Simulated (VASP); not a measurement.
# CsI (Immm) in VASP: single point with HSE06

Aim: the single point of CsI with HSE06.

Program: VASP 6.6.1. These are calculated values, not measurements. Logs are shortened: lines on timing, memory, paths and dates and some standing lists are left out, and cuts for length are marked.

## 1. The cell of the first run

Symmetry: Immm, No. 71, orthorhombic system. The conventional cell has a = 5.492 Å, b = 5.520 Å, c = 7.786 Å, α = 90.00°, β = 90.00°, γ = 90.00°. Cs (site symmetry mmm) has 6 I at 3.89 Å within 5.1 Å. Within 5.1 Å of I (site symmetry mmm) lie 6 Cs at 3.89 Å.

## 2. Single point, HSE06 (shear xy strain +0.5%)

The input, POSCAR:

```
CsI
1.0
    0.0097330270      3.8932108015      3.8932108015
    3.8932108015      0.0097330270      3.8932108015
    3.9029438285      3.9029438285      0.0000000000
Cs I
1 1
Direct
    0.0000000000      0.0000000000      0.0000000000
    0.5000000000      0.5000000000      0.5000000000
```

The input, INCAR.step1:

```
ALGO = Normal ; EDIFF = 1E-5
ENCUT = 400 ; GGA = PE
GGA_COMPAT = False ; ISIF = 2
ISMEAR = 0 ; LASPH = True
LREAL = False ; LWAVE = True
NBANDS = 15 ; NELM = 120
PREC = Accurate ; SIGMA = 0.01
```

The input, INCAR.step2:

```
ALGO = Normal ; EDIFF = 1E-6
ENCUT = 400 ; GGA = PE
GGA_COMPAT = False ; HFSCREEN = 0.2079
ISIF = 2 ; ISMEAR = 0
ISTART = 1 ; LASPH = True
LCHARG = True ; LELF = True
LHFCALC = True ; LREAL = False
LVHAR = True ; LWAVE = False
NBANDS = 15 ; NELM = 120
PREC = Accurate ; PRECFOCK = Normal
SIGMA = 0.01
```

The input, KPOINTS:

```
k-points
0
Gamma
  4 4 4
```

Potentials or basis: VASP PAW PBE potentials, release 64 (Cs_sv, I).

On the command line:

```console
$ cat potpaw_PBE.64/Cs_sv/POTCAR potpaw_PBE.64/I/POTCAR > POTCAR
$ cp INCAR.step1 INCAR
$ mpirun -np 1 vasp_std > vasp.out
$ cp INCAR.step2 INCAR
$ mpirun -np 1 vasp_std > vasp.out
```

OUTCAR:

```text
EDIFF = 1E-6
   ENCUT = 400
   GGA = PE
   HFSCREEN = 0.2079
   ISIF = 2
   ISMEAR = 0
   ISTART = 1
   LASPH = True
   LHFCALC = True
   LREAL = False
   NELM = 120
   PREC = Accurate
   PRECFOCK = Normal

 ion  position               nearest neighbor table
   1  0.000  0.000  0.000-
   2  0.500  0.500  0.500-

  LATTYP: Found a body centered orthorhombic cell.
 ALAT       =     5.4920669379
 B/A-ratio  =     1.0050125313
 C/A-ratio  =     1.4177579573

  Lattice vectors:

 A1 = (   3.8932108015,   0.0097330270,  -3.8932108015)
 A2 = (  -3.8932108015,  -0.0097330270,  -3.8932108015)
 A3 = (   0.0097330270,   3.8932108015,   3.8932108015)

Analysis of symmetry for initial positions (statically):
=====================================================================
 Subroutine PRICEL returns:
 Original cell was already a primitive cell.

 Routine SETGRP: Setting up the symmetry group for a
 body centered orthorhombic supercell.

 Subroutine GETGRP returns: Found  8 space group operations
 (whereof  8 operations were pure point group operations)
 out of a pool of  8 trial point group operations.

The static configuration has the point symmetry D_2h.

Analysis of symmetry for dynamics (positions and initial velocities):
=====================================================================
 Subroutine PRICEL returns:
 Original cell was already a primitive cell.

 Routine SETGRP: Setting up the symmetry group for a
 body centered orthorhombic supercell.

 Subroutine GETGRP returns: Found  8 space group operations
 (whereof  8 operations were pure point group operations)
 out of a pool of  8 trial point group operations.

The dynamic configuration has the point symmetry D_2h.

 Subroutine INISYM returns: Found  8 space group operations
 (whereof  8 operations are pure point group operations),
 and found     1 'primitive' translations

----------------------------------------------------------------------------------------

                                     Primitive cell

  volume of cell :     118.0188

  direct lattice vectors                    reciprocal lattice vectors
     0.009733027  3.893210801  3.893210801    -0.128750576  0.128750576  0.128428699
     3.893210801  0.009733027  3.893210801     0.128750576 -0.128750576  0.128428699
     3.902943829  3.902943829  0.000000000     0.128108428  0.128108428 -0.128428699

  length of vectors
     5.505840120  5.505840120  5.519596095     0.222816859  0.222816859  0.222075369

  position of ions in fractional coordinates (direct lattice)
     0.000000000  0.000000000  0.000000000
     0.500000000  0.500000000  0.500000000

  ion indices of the primitive-cell ions
   primitive index   ion index
                 1           1
                 2           2

----------------------------------------------------------------------------------------

 KPOINTS: k-points

Automatic generation of k-mesh.
 Grid dimensions read from file:
 generate k-points for:    4    4    4

 Generating k-lattice:

  Cartesian coordinates                     Fractional coordinates (reciprocal lattice)
    -0.032187644  0.032187644  0.032107175     0.250000000  0.000000000  0.000000000
     0.032187644 -0.032187644  0.032107175     0.000000000  0.250000000  0.000000000
     0.032027107  0.032027107 -0.032107175     0.000000000  0.000000000  0.250000000

  Length of vectors
     0.055704215  0.055704215  0.055518842

  Shift w.r.t. Gamma in fractional coordinates (k-lattice)
     0.000000000  0.000000000  0.000000000

 Subroutine IBZKPT returns following result:
 ===========================================

 Found     18 irreducible k-points:

 Following reciprocal coordinates:
            Coordinates               Weight
  0.000000  0.000000  0.000000      1.000000
  0.250000  0.000000  0.000000      4.000000
  0.500000  0.000000  0.000000      2.000000
  0.250000  0.250000  0.000000      2.000000
  0.500000  0.250000  0.000000      4.000000
 -0.250000  0.250000  0.000000      2.000000
[... 10 lines left out ...]
  0.250000  0.250000  0.500000      2.000000
 -0.250000  0.250000  0.500000      2.000000
   k-points           NKPTS =     18   k-points in BZ     NKDIM =     64   number of bands    NBANDS=     15
   number of dos      NEDOS =    301   number of ions     NIONS =      2
   total plane-waves  NPLWV =  46656
   dimension x,y,z NGX =    36 NGY =   36 NGZ =   36
   dimension x,y,z NGXF=    72 NGYF=   72 NGZF=   72
   ions per type =               1   1
   NGX,Y,Z   is equivalent  to a cutoff of  10.87, 10.87, 10.84 a.u.
   NGXF,Y,Z  is equivalent  to a cutoff of  21.74, 21.74, 21.69 a.u.
 SYSTEM =  unknown system
   PREC   = accura    normal or accurate (medium, high low for compatibility)
   ISTART =      1    job   : 0-new  1-cont  2-samecut
   ICHARG =      0    charge: 1-file 2-atom 10-const
   ISPIN  =      1    spin polarized calculation?
   LNONCOLLINEAR =      F non collinear calculations
   LSORBIT =      F    spin-orbit coupling
   LASPH  =      T    aspherical Exc in radial PAW
   ENCUT  =  400.0 eV  29.40 Ry    5.42 a.u.   8.98  8.98  9.00*2*pi/ulx,y,z
   NELM   =    120;   NELMIN=  2; NELMDL=  0     # of ELM steps
   EDIFF  = 0.1E-05   stopping-criterion for ELM
   LREAL  =      F    real-space projection
   EDIFFG = 0.1E-04   stopping-criterion for IOM
   NSW    =      0    number of steps for IOM
   IBRION =     -1    ionic relax: 0-MD 1-quasi-New 2-CG
   NFREE  =      0    steps in history (QN), initial steepest desc. (CG)
   ISIF   =      2    stress and relaxation
   ISYM   =      3    0-nonsym 1-usesym 2-fastsym
   POTIM  = 0.5000    time-step for ionic-motion
   TEBEG  =    0.0;   TEEND  =   0.0 temperature during run
   PSTRESS=    0.0 pullay stress
   NELECT =      16.0000    total number of electrons
   NUPDOWN=      -1.0000    fix difference up-down
   EMIN   =  10.00;   EMAX   =-10.00  energy-range for DOS
   EFERMI =   0.00;   METHOD = LEGACY
   ISMEAR =     0;   SIGMA  =   0.01  broadening in eV -4-tet -1-fermi 0-gaus
   EFERMI_NEDOS =   21; number of points for ismear=-14 and -15
   IALGO  =     38    algorithm
   IMIX   =      1    mixing-type and parameters
     AMIX     =   0.40;   BMIX     =  1.00
     AMIX_MAG =   1.60;   BMIX_MAG =  1.00
  volume/ion in A,a.u.               =      59.01       398.21
  Fermi-wavevector in a.u.,A,eV,Ry     =   0.841004  1.589266  9.623223  0.707287
  Thomas-Fermi vector in A             =   1.955477
   LORBIT       =      0    0 simple, 1 ext, 2 COOP (PROOUT), +10 PAW based schemes
   GGA     = PE    functional components
   LHFCALC =     T    Hartree Fock is set to
   PRECFOCK=normal    Normal, Fast or Accurate (Low or Medium for compatibility)
   ENCUT4O =  -1.0   cutoff for four orbital integrals eV
   NKREDX  =     1    reduce k-point grid by
   NKREDY  =     1    reduce k-point grid by
   NKREDZ  =     1    reduce k-point grid by
   AEXX    =    0.2500 exact exchange contribution
   HFSCREEN=    0.2079 screening length (either q_TF or 0.3 A-1)
   HFSCREENC=   0.2079 screening length for correlation (either q_TF or 0.3 A-1)
   ENCUTFOCK=  -1.0 apply spherical cutoff to Coloumb kernel
   IVDW    =     0    specifies the selected vdW correction
   LEPSILON=     F    determine dielectric tensor
   LRPA    =     F    only Hartree local field effects (RPA)
 non-spin polarized calculation
 Gauss-broadening in eV      SIGMA  =   0.01
  energy-cutoff  :      400.00
  volume of cell :      118.02
 maximum number of plane-waves:      2164
  NGX = 28; NGY = 28; NGZ = 28

 number of electron      15.9999998 magnetization

 Free energy of the ion-electron system (eV)
  ---------------------------------------------------
  ext. energy  EPLUGINS =         0.00000000
  ---------------------------------------------------
  free energy    TOTEN  =        -6.36671525 eV

  energy without entropy =       -6.36671525  energy(sigma->0) =       -6.36671525

 E-fermi :  -1.3299     XC(G=0):  -5.7104

 val. band max:       -1.4378742788   @ k =   0.0000   0.0000   0.0000
 cond. band min:       3.4324478640   @ k =   0.0000   0.0000   0.0000
 fundamental gap:      4.8703221428
 Fermi energy:        -1.3298520910

 k-point     1 :       0.0000    0.0000    0.0000
  band No.  band energies     occupation
      1     -22.7987      2.00000
      2     -12.4963      2.00000
      3      -8.5929      2.00000
      4      -8.5927      2.00000
      5      -8.5924      2.00000
      6      -1.4442      2.00000
      7      -1.4411      2.00000
      8      -1.4379      2.00000
      9       3.4324      0.00000
     10       5.2514      0.00000
     11       5.2668      0.00000
     12       5.2822      0.00000
     13       5.8800      0.00000
     14       5.8801      0.00000
     15       8.3478      0.00000

 k-point     2 :       0.2500    0.0000    0.0000
  band No.  band energies     occupation
      1     -22.7943      2.00000
      2     -12.5167      2.00000
      3      -8.5926      2.00000
      4      -8.5924      2.00000
      5      -8.5638      2.00000
      6      -1.8851      2.00000
      7      -1.6265      2.00000
      8      -1.6214      2.00000
      9       4.4933      0.00000
     10       5.2951      0.00000
     11       5.8531      0.00000
     12       5.8747      0.00000
     13       6.7180      0.00000
     14       6.7198      0.00000
     15       9.6194      0.00000

 k-point     3 :       0.5000    0.0000    0.0000
  band No.  band energies     occupation
      1     -22.7898      2.00000
      2     -12.5368      2.00000
      3      -8.5924      2.00000
      4      -8.5917      2.00000
      5      -8.5350      2.00000
      6      -2.2465      2.00000
      7      -1.7933      2.00000
      8      -1.7874      2.00000
      9       5.3827      0.00000
     10       5.9731      0.00000
     11       7.0965      0.00000
     12       7.1207      0.00000
     13       7.8557      0.00000
     14       7.8781      0.00000
     15       8.6742      0.00000

 k-point     4 :       0.2500    0.2500    0.0000
  band No.  band energies     occupation
      1     -22.7930      2.00000
      2     -12.5014      2.00000
      3      -8.6279      2.00000
      4      -8.6269      2.00000
      5      -8.5818      2.00000
      6      -1.9524      2.00000
      7      -1.5134      2.00000
      8      -1.5062      2.00000
      9       4.4698      0.00000
     10       4.4850      0.00000
     11       6.2416      0.00000
     12       6.5100      0.00000
     13       6.5377      0.00000
     14       7.5010      0.00000
     15       9.4756      0.00000
[... 199 lines left out ...]
 k-point    16 :       0.5000    0.0000    0.5000
  band No.  band energies     occupation
      1     -22.7874      2.00000
      2     -12.4594      2.00000
      3      -8.7671      2.00000
      4      -8.6631      2.00000
      5      -8.6630      2.00000
      6      -1.7523      2.00000
      7      -1.5450      2.00000
      8      -1.5449      2.00000
      9       3.9832      0.00000
     10       5.5203      0.00000
     11       6.7174      0.00000
     12       7.1230      0.00000
     13       7.4829      0.00000
     14       8.1597      0.00000
     15       8.1603      0.00000

 k-point    17 :       0.2500    0.2500    0.5000
  band No.  band energies     occupation
      1     -22.7901      2.00000
      2     -12.5155      2.00000
      3      -8.6709      2.00000
      4      -8.5928      2.00000
      5      -8.5516      2.00000
      6      -2.0851      2.00000
      7      -1.7659      2.00000
      8      -1.6127      2.00000
      9       5.2904      0.00000
     10       5.3616      0.00000
     11       6.3597      0.00000
     12       6.5310      0.00000
     13       7.2892      0.00000
     14       8.3534      0.00000
     15       8.5227      0.00000

 k-point    18 :      -0.2500    0.2500    0.5000
  band No.  band energies     occupation
      1     -22.7873      2.00000
      2     -12.4825      2.00000
      3      -8.7167      2.00000
      4      -8.7130      2.00000
      5      -8.5661      2.00000
      6      -1.8826      2.00000
      7      -1.6747      2.00000
      8      -1.6709      2.00000
      9       5.2693      0.00000
     10       5.2714      0.00000
     11       6.3673      0.00000
     12       6.5340      0.00000
     13       8.1929      0.00000
     14       8.5292      0.00000
     15       8.6917      0.00000

------------------------ aborting loop because EDIFF is reached ----------------------------------------

  FORCE on cell =-STRESS in cart. coord.  units (eV):
  Direction    XX          YY          ZZ          XY          YZ          ZX
  --------------------------------------------------------------------------------------
  -------------------------------------------------------------------------------------
  Total        0.0668957      0.0668957      0.0669010     -0.0087629      0.0000000      0.0000000
  in kB        0.9081509      0.9081509      0.9082217     -0.1189620      0.0000000      0.0000000
  external PRESSURE =       0.9081745 kB  Pullay stress =       0.0000000 kB

 VOLUME and BASIS-vectors are now :
 -----------------------------------------------------------------------------
  energy-cutoff  :      400.00
  volume of cell :      118.02
      direct lattice vectors                 reciprocal lattice vectors
     0.009733027  3.893210801  3.893210801    -0.128750576  0.128750576  0.128428699
     3.893210801  0.009733027  3.893210801     0.128750576 -0.128750576  0.128428699
     3.902943829  3.902943829  0.000000000     0.128108428  0.128108428 -0.128428699

 POSITION                                       TOTAL-FORCE (eV/Angst)
 -----------------------------------------------------------------------------------
      0.00000      0.00000      0.00000         0.000000      0.000000      0.000000
      3.90294      3.90294      3.89321        -0.000000      0.000000     -0.000000
 -----------------------------------------------------------------------------------
    total drift:                                0.000000      0.000000      0.000008

  FREE ENERGIE OF THE ION-ELECTRON SYSTEM (eV)
  ---------------------------------------------------
  free  energy   TOTEN  =        -6.3667152477 eV

  energy  without entropy=       -6.3667152477  energy(sigma->0) =       -6.36671525
```

It took 31 min on 1 thread of Intel Xeon 8259CL, shared host; peak memory 0.33 GiB.

Results:

```
Free energy            : -6.3667 eV
Pressure               : 0.1 GPa
Band gap on the k mesh : 4.87 eV
```

Caveat: the cell differs from its parent crystal (shear xy strain +0.5%); the structure was generated, so it needn't be the stable form of CsI; the PAW data sets were made with another functional, which shifts forces and pressure a little; spin-orbit coupling is left out, which moves the levels of the heavy elements.
